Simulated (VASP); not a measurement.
# Ir4W (P4/mmm) in VASP: notebook, part 2 of 2

VASP 6.6.1.

## Step 4: Relaxation of shape and atoms at fixed volume, PBE (16.45 Å³/atom)

This run uses another cell than the first one, of 16.45 Å³/atom.

INCAR reads:

```
ALGO     = Normal         # electronic algorithm
EDIFF    = 1E-7           # SCF threshold, eV
EDIFFG   = -0.01          # ionic threshold
ENCUT    = 500            # plane-wave cutoff, eV
GGA      = PE             # functional
GGA_COMPAT= False        
IBRION   = 2              # ionic algorithm
ISIF     = 4              # what is computed and relaxed
ISMEAR   = 0              # smearing method
LASPH    = True           # aspherical terms in the spheres
LCHARG   = False          # write CHGCAR
LREAL    = False          # projectors in reciprocal space
LWAVE    = False          # write WAVECAR
NELM     = 120            # most SCF steps
NELMIN   = 4            
NSW      = 50             # ionic steps
PREC     = Accurate       # precision mode
SIGMA    = 0.1            # smearing width, eV
```

KPOINTS reads:

```
k-points
0
Gamma
  6 6 12
```

POSCAR reads:

```
Ir4W
1.0
    5.5306027690      0.0000000000      0.0000000000
    0.0000000000      5.5306027690      0.0000000000
    0.0000000000      0.0000000000      2.6881917570
Ir W
4 1
Direct
    0.2818683776      0.2818683776      0.5000000000
    0.7181316224      0.7181316224      0.5000000000
    0.7181316224      0.2818683776      0.5000000000
    0.2818683776      0.7181316224      0.5000000000
    0.0000000000      0.0000000000      0.0000000000
```

Potentials or basis: VASP PAW PBE potentials, release 64 (Ir, W_sv).

On the command line:

```console
$ cat potpaw_PBE.64/Ir/POTCAR potpaw_PBE.64/W_sv/POTCAR > POTCAR
$ mpirun -np 1 vasp_std > vasp.out
```

OUTCAR:

```text
EDIFF = 1E-7
   EDIFFG = -0.01
   ENCUT = 500
   GGA = PE
   IBRION = 2
   ISIF = 4
   ISMEAR = 0
   LASPH = True
   LREAL = False
   NELM = 120
   NELMIN = 4
   NSW = 50
   PREC = Accurate

 ion  position               nearest neighbor table
   1  0.282  0.282  0.500-   3 2.41   4 2.41   5 2.58   5 2.58   4 3.12   3 3.12   2 3.41
   2  0.718  0.718  0.500-   3 2.41   4 2.41   5 2.58   5 2.58   4 3.12   3 3.12   1 3.41
   3  0.718  0.282  0.500-   1 2.41   2 2.41   5 2.58   5 2.58   1 3.12   2 3.12   4 3.41
   4  0.282  0.718  0.500-   1 2.41   2 2.41   5 2.58   5 2.58   1 3.12   2 3.12   3 3.41
   5  0.000  0.000  0.000-   1 2.58   2 2.58   3 2.58   4 2.58   1 2.58   2 2.58   3 2.58   4 2.58

  LATTYP: Found a simple tetragonal cell.
 ALAT       =     5.5306027690
 C/A-ratio  =     0.4860576449

  Lattice vectors:

 A1 = (   5.5306027690,   0.0000000000,   0.0000000000)
 A2 = (   0.0000000000,   5.5306027690,   0.0000000000)
 A3 = (   0.0000000000,   0.0000000000,   2.6881917570)

Analysis of symmetry for initial positions (statically):
[... 306 lines left out ...]

 E-fermi :   8.4226     XC(G=0): -12.9404

 val. band max:        8.4051597336   @ k =   0.5000   0.5000   0.3333
 cond. band min:       8.4251958746   @ k =   0.5000   0.1667   0.4167
 fundamental gap:      0.0200361409
 Fermi energy:         8.4225626685

 k-point     1 :       0.0000    0.0000    0.0000
  band No.  band energies     occupation
      1     -65.5745      2.00000
      2     -29.9592      2.00000
      3     -29.9592      2.00000
      4     -29.2260      2.00000
      5      -1.0965      2.00000
      6       1.4240      2.00000
[... 781 lines left out ...]
     29       9.7421      0.00000
     30      10.0858      0.00000

 [... further k-points ...]

------------------------ aborting loop because EDIFF is reached ----------------------------------------

  FORCE on cell =-STRESS in cart. coord.  units (eV):
  Direction    XX          YY          ZZ          XY          YZ          ZX
  --------------------------------------------------------------------------------------
  -------------------------------------------------------------------------------------
  Total        9.5205161      9.5205161      9.5010225      0.0000000     -0.0000000      0.0000000
  in kB      185.5093886    185.5093886    185.1295525      0.0000000     -0.0000000      0.0000000
  external PRESSURE =     185.3827765 kB  Pullay stress =       0.0000000 kB
[... 20 lines left out ...]
  FREE ENERGIE OF THE ION-ELECTRON SYSTEM (eV)
  ---------------------------------------------------
  free  energy   TOTEN  =       -45.7963348256 eV

  energy  without entropy=      -45.7740739933  energy(sigma->0) =      -45.78520441

 reached required accuracy - stopping structural energy minimisation
```

OSZICAR:

```text
N       E                     dE             d eps       ncg     rms          rms(c)
DAV:   1     0.553993212985E+03    0.55399E+03   -0.22823E+04  4216   0.168E+03
[... 33 lines left out ...]
       N       E                     dE             d eps       ncg     rms          rms(c)
DAV:   1    -0.457963978894E+02   -0.94445E-04   -0.47234E-03  4218   0.433E-01    0.474E-02
DAV:   2    -0.457963559060E+02    0.41983E-04   -0.27807E-04  5932   0.125E-01    0.277E-02
DAV:   3    -0.457963419275E+02    0.13978E-04   -0.92585E-05  6112   0.620E-02    0.151E-02
DAV:   4    -0.457963347291E+02    0.71984E-05   -0.25713E-05  5824   0.321E-02    0.333E-03
DAV:   5    -0.457963348279E+02   -0.98807E-07   -0.14302E-06  4680   0.964E-03    0.210E-03
DAV:   6    -0.457963348256E+02    0.22555E-08   -0.59714E-08  2532   0.189E-03
   4 F= -.45796335E+02 E0= -.45785204E+02  d E =-.106073E-03
```

CONTCAR:

```text
Ir4W
   1.00000000000000
     5.5323248162546248    0.0000000000000000    0.0000000000000000
     0.0000000000000000    5.5323248162546248   -0.0000000000000000
     0.0000000000000000    0.0000000000000000    2.6865185100652749
  Ir              W
     4     1
Direct
     0.2817978647772390    0.2817978647772390    0.5000000000000000
     0.7182021352227611    0.7182021352227611    0.5000000000000000
     0.7182021352227611    0.2817978647772390    0.5000000000000000
     0.2817978647772390    0.7182021352227611    0.5000000000000000
     0.0000000000000000    0.0000000000000000    0.0000000000000000

  0.00000000E+00  0.00000000E+00  0.00000000E+00
  0.00000000E+00  0.00000000E+00  0.00000000E+00
  0.00000000E+00  0.00000000E+00  0.00000000E+00
  0.00000000E+00  0.00000000E+00  0.00000000E+00
  0.00000000E+00  0.00000000E+00  0.00000000E+00
```

Wall time 6.4 min (1 thread of Oxide Virtual Turin-like, shared host); peak memory 0.25 GiB.

Results:

```
Free energy                  : -45.7963 eV
Energy gained by relaxing    : 0.0 meV/atom
Ionic steps                  : 4
Pressure after relaxing      : 18.5 GPa
Largest force after relaxing : 0.006 eV/Å
Band gap on the k mesh       : zero (bands 25 and 26 overlap by 3.32 eV)
```

Forces in eV/Å, atoms in the order of the input:
```
Ir   0.004  0.004  0.000
Ir  -0.004 -0.004  0.000
Ir  -0.004  0.004  0.000
Ir   0.004 -0.004  0.000
W    0.000  0.000  0.000
```

Step by step:
| step | energy change (eV) | largest force (eV/Å) | pressure (GPa) | volume (Å³) |
| --- | --- | --- | --- | --- |
| 1 | 0.0000 | 0.0289 | 18.56 | 82.23 |
| 2 | -0.0001 | 0.0573 | 18.51 | 82.23 |
| 3 | -0.0001 | 0.0237 | 18.53 | 82.23 |
| 4 | -0.0001 | 0.0056 | 18.54 | 82.23 |

Final structure:
```xyz
5
Lattice="5.5323 0.0000 0.0000 0.0000 5.5323 0.0000 0.0000 0.0000 2.6865" Properties=species:S:1:pos:R:3 pbc="T T T"
Ir    1.5590    1.5590    1.3433
Ir    3.9733    3.9733    1.3433
Ir    3.9733    1.5590    1.3433
Ir    1.5590    3.9733    1.3433
W     0.0000    0.0000    0.0000
```

Levels at points of the mesh, in eV from the Fermi level:
```tsv
k point	band 23	band 24	band 25	band 26	band 27	band 28
(0.00, 0.00, 0.00)	-0.79	0.09	0.09	0.37	0.94	1.86
(0.50, 0.00, 0.00)	-0.99	-0.13	-0.13	0.30	0.41	0.62
(0.50, 0.50, 0.00)	-1.34	-1.01	-0.70	-0.70	-0.52	-0.13
(0.00, 0.00, 0.50)	0.81	1.00	2.13	2.24	2.24	2.36
(0.50, 0.00, 0.50)	0.24	0.44	0.81	2.02	2.02	2.23
(0.50, 0.50, 0.50)	-1.16	-1.11	0.69	2.01	2.77	2.77
```

Caveat: spin-orbit coupling is left out, which moves the levels of the heavy elements.

## Step 5: The runs side by side

| task | cell | k mesh | smearing | gap on the mesh (eV) | pressure (GPa) | largest force (eV/Å) |
| --- | --- | --- | --- | --- | --- | --- |
| single point | a = 6.029, b = 6.029, c = 3.725 Å, 5 atoms, atomic positions A | 4 × 4 × 4 | gaussian 0.2 eV | none | 0.1 | 0.02 |
| relaxation of shape and atoms at fixed volume | relaxed from a = 5.473, b = 5.473, c = 2.657 Å, 5 atoms, atomic positions B | 6 × 6 × 12 | gaussian 0.1 eV | none | 30.4 | 0.01 |
| relaxation of shape and atoms at fixed volume | relaxed from a = 5.531, b = 5.531, c = 2.688 Å, 5 atoms, atomic positions C | 6 × 6 × 12 | gaussian 0.1 eV | none | 18.5 | 0.01 |

Alike in all rows: level PBE; potentials or basis VASP PAW PBE potentials, release 64 (Ir, W_sv); no spin polarisation; cutoff (eV) 500.

Caveats: some runs use coarse meshes; spin-orbit coupling is left out, which moves the levels of the heavy elements.

Total energies depend on the potentials used, so only differences within one code and one set of settings carry meaning.

The gap in the log of VASP goes by the Fermi energy; the results here count the filled bands.